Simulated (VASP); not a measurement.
Runs of VASP 6.6.1 on Sn. The structure is that of space group I4_1/amd (No. 141), or close to it. The cells are those of the table. 

| cell | further INCAR settings | gap on the mesh (eV) | pressure (GPa) |
| --- | --- | --- | --- |
| a = 4.300 Å, angles 98.0, 98.0, 136.3°, 2 atoms | ALGO = Fast; EDIFF = 1e-06; NBANDS = 21 | none | 3.6 |
| a = 4.411 Å, angles 96.4, 96.4, 141.0°, 2 atoms | ALGO = Fast; EDIFF = 1e-06; NBANDS = 21 | none | 4.1 |
| a = 4.197 Å, angles 99.8, 99.8, 131.4°, 2 atoms | ALGO = Fast; EDIFF = 1e-07; NBANDS = 21 | none | 6.3 |
| a = 4.277 Å, angles 97.4, 97.4, 137.9°, 2 atoms | ALGO = Fast; EDIFF = 1e-06; NBANDS = 21 | none | (a) |

Alike in all rows: task single point; level PBEsol; potentials or basis VASP PAW PBE potentials, release 64 (Sn_d); no spin polarisation; k mesh 16 × 16 × 16; cutoff (eV) 520; smearing gaussian 0.15 eV.

**Question.** Fill in the values left out.

**Answer.** (a) 6.7.

Caveats: the PAW data sets were made with another functional, which shifts forces and pressure a little; spin-orbit coupling is left out, which moves the levels of the heavy elements; the cell stands under pressure (at least some runs); the stress differs along the axes, from 1 to 10 GPa (at least some runs); the stress differs along the axes, from -1 to 10 GPa (at least some runs).

A k mesh can miss the band edges, and the runs leave out spin-orbit coupling on Sn.

A gap of «none» marks levels without a gap at the run's occupations.

Timing: 4 timed runs behind this (PBEsol single point; inputs of 2 atoms) took 6 to 11 min of wall time each, on one MPI rank of virtual AMD Turin. Launch command: `mpirun -np 1 vasp_std > vasp.out`. The hosts were shared with other jobs, which can slow a run.
